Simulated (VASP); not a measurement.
MgSe: single point with PBEsol

MgSe:

```
Mg Se
1.0
     0.00000    2.92068    2.92068
     2.92068    0.00000    2.92068
     2.92068    2.92068    0.00000
Mg Se
1 1
Direct
  0.00000 0.00000 0.00000
  0.75000 0.75000 0.75000
```

| Property | Result |
| --- | --- |
| Program | VASP 6.6.1 |
| Task | single point |
| Functional | PBEsol |
| Potentials or basis | VASP PAW PBE potentials, release 64 (Mg, Se) |
| Cutoff | 600 eV |
| k mesh | 6 × 6 × 6 |
| Occupations | gaussian, width 0.1 eV |
| Spin | no spin polarisation |

```
Pressure               : 2.6 GPa
Band gap on the k mesh : 2.73 eV
```

Levels at points of the mesh, in eV from the valence-band top:
```
           k point  band 1  band 2  band 3  band 4  band 5  band 6  band 7  band 8
(0.00, 0.00, 0.00)  -11.80    0.00    0.00    0.00    2.73    7.19    7.19    7.19
(0.50, 0.00, 0.00)  -11.17   -3.44   -0.39   -0.39    4.30    6.93    6.93    8.21
(0.50, 0.50, 0.00)  -10.96   -3.13   -1.19   -1.19    3.23    4.87   11.10   11.56
```

Wall time 18 s on 1 thread of AMD EPYC 7R43 64-Core Processor (Zen 3) (shared host), peak memory 0.17 GiB.

Caveat: the PAW data sets were made with another functional, which shifts forces and pressure a little. A k mesh can miss the band edges.
